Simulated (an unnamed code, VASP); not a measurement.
## One calculation of Ag2O, two programs

Contents of INCAR:

```
SYSTEM = Ag2O
PREC = Accurate
ENCUT = 600
EDIFF = 1E-6
ISMEAR = -1
SIGMA = 0.02
LREAL = .False.
LASPH = .True.
NELM = 120
ALGO = Normal
ISIF = 2
LWAVE = .False.
LCHARG = .False.
GGA = PE
NBANDS = 37
GGA_COMPAT = .False.
```

Contents of KPOINTS:

```
regular mesh
0
Gamma
  6 6 6
  0 0 0
```

Contents of POSCAR:

```
Ag2O
1.0
    4.7561153287      0.0000000000      0.0000000000
    0.0000000000      4.7561153287      0.0000000000
    0.0000000000      0.0000000000      4.7561153287
Ag O
4 2
Direct
    0.2500000000      0.2500000000      0.2500000000
    0.2500000000      0.7500000000      0.7500000000
    0.7500000000      0.7500000000      0.2500000000
    0.7500000000      0.2500000000      0.7500000000
    0.0000000000      0.0000000000      0.0000000000
    0.5000000000      0.5000000000      0.5000000000
```

Input for the unnamed code:

```yaml
crystal:
  lattice:
    - [4.7561153287, 0.0, 0.0]
    - [0.0, 4.7561153287, 0.0]
    - [0.0, 0.0, 4.7561153287]
  atoms:
    - { symbol: Ag, position: [0.25, 0.25, 0.25] }
    - { symbol: Ag, position: [0.25, 0.75, 0.75] }
    - { symbol: Ag, position: [0.75, 0.75, 0.25] }
    - { symbol: Ag, position: [0.75, 0.25, 0.75] }
    - { symbol: O, position: [0.0, 0.0, 0.0] }
    - { symbol: O, position: [0.5, 0.5, 0.5] }
kpoints:
  mp_grid: { grid: [6, 6, 6] }
  band_path:
    path: [[0.0, 0.0, 0.0], [0.0, 0.5, 0.0], [0.5, 0.5, 0.0], [0.5, 0.5, 0.5]]
    npoints: 1
hamiltonian:
  xc: pbe
scf:
  occupations: { method: fermi_dirac, width: 0.02 }
  n_extra_bands: 5
output:
  forces: true
  stress: true
  eigenvalues: true
```

Alike in both runs: task single point; functional PBE; k mesh 6 × 6 × 6; occupations fermi-dirac, width 0.02 eV; no spin polarisation.

|  | VASP | unnamed code |
| --- | --- | --- |
| version | VASP 6.6.1 | unnamed code |
| potentials or method | VASP PAW PBE potentials, release 64 (Ag, O) | plane waves, PAW |
| plane-wave cutoff (eV) | 600 | 420 |
| valence electrons in the cell | 56 | 88 |

```tsv
	VASP	unnamed code	unnamed code less VASP
pressure (GPa)	2.5	2.7	+0.20
```

VASP's potentials hold 56 valence electrons a cell and the unnamed code's 88, so a difference there can come from the potentials and not from the codes.

Cost of the runs:

- unnamed code: 3 s of wall time on 2 threads of an Arm Neoverse V2, started by `dft run input.yaml --threads 2 --pin off --max-ram 3686MiB --backend cpu --events-out ev --progress --plain --runs-dir out`.

Each run was timed once on a shared host, so it is rough. A time includes anything else that the run computed. The unnamed code was a development build.
